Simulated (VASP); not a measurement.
Set up this calculation in VASP 6.6.1, as the native input.

* Task: single point
* Functional: LDA
* Potentials or basis: VASP PAW LDA potentials, release 64 (Cr_pv)
* Cutoff: 520 eV
* k mesh: 12 × 12 × 7
* Occupations: fermi-dirac, width 0.03 eV
* Spin: no spin polarisation
* Dipole correction: no
* Further INCAR settings: ALGO = Normal; EDIFF = 1e-07; NBANDS = 19

The structure of Cr lies in POSCAR:

```
Cr
1.0
    2.7584997124      0.0000000000      0.0000000000
   -1.3792498562      2.3889308273      0.0000000000
    0.0000000000      0.0000000000      4.4823079335
Cr
2
Direct
    0.3333333333      0.6666666667      0.2500000000
    0.6666666667      0.3333333333      0.7500000000
```

This isn't the form of Cr at room conditions, which is bcc.

One way to write it, as run:

INCAR

```
SYSTEM = Cr
  PREC = Accurate
  ENCUT = 520
  EDIFF = 1E-7
  ISMEAR = -1
  SIGMA = 0.03
  LREAL = .FALSE.
  LASPH = .TRUE.
  NELM = 60
  ALGO = Normal
  ISIF = 2
  LWAVE = .FALSE.
  LCHARG = .FALSE.
  GGA = CA
  NBANDS = 19
```

KPOINTS

```
Automatic mesh
0
G
  12 12 7
  0 0 0
```

Potentials or basis: VASP PAW LDA potentials, release 64 (Cr_pv).

Run with:

```bash
$ cat potpaw_LDA.64/Cr_pv/POTCAR > POTCAR
$ mpirun -np 1 vasp_std > vasp.out
```

It gave:

```
Pressure               : -42.5 GPa
Band gap on the k mesh : zero (bands 12 and 13 overlap by 0.85 eV)
```

Caveat: the cell stands under tension; the run has no spin polarisation.

It took 14 s on 1 thread of Intel(R) Xeon(R) 6975P-C (Granite Rapids), on a shared host, peak memory 0.15 GiB.
